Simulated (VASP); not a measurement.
GaSb, 2 atoms in the cell. The structure is tetragonal, space group I-4m2 (No. 119). Conventional cell: a = 5.112 Å, b = 5.112 Å, c = 3.129 Å, α = 90.00°, β = 90.00°, γ = 90.00°. Ga (site symmetry -4m2) has 8 Sb at 2.67 to 3.47 Å and 2 Ga at 3.13 Å within 3.5 Å. Within 3.5 Å of Sb (site symmetry -4m2) lie 8 Ga at 2.67 to 3.47 Å and 2 Sb at 3.13 Å. 

```yaml
Program: VASP 6.6.1
Task: single point
Functional: LDA
Potentials_or_basis: VASP PAW LDA potentials, release 64 (Ga_d, Sb)
Cutoff: 520 eV
k_mesh: 16 × 16 × 16
Occupations: gaussian, width 0.15 eV
Spin: no spin polarisation
Dipole_correction: no
Further_INCAR_settings: ALGO = Normal; EDIFF = 1e-06; NBANDS = 16
```

Potentials or basis: VASP PAW LDA potentials, release 64 (Ga_d, Sb).

Command:

```bash
$ cat potpaw_LDA.64/Ga_d/POTCAR potpaw_LDA.64/Sb/POTCAR > POTCAR
$ mpirun -np 1 vasp_std > vasp.out
```

Hardware: 1 thread of Intel(R) Xeon(R) 6975P-C (Granite Rapids) (shared host).

Question: How long does it take, and how much memory?

Answer: Wall time 78 s on 1 thread of Intel(R) Xeon(R) 6975P-C (Granite Rapids) (shared host), peak memory 0.34 GiB. Counts: scf iterations 11, k points 349.
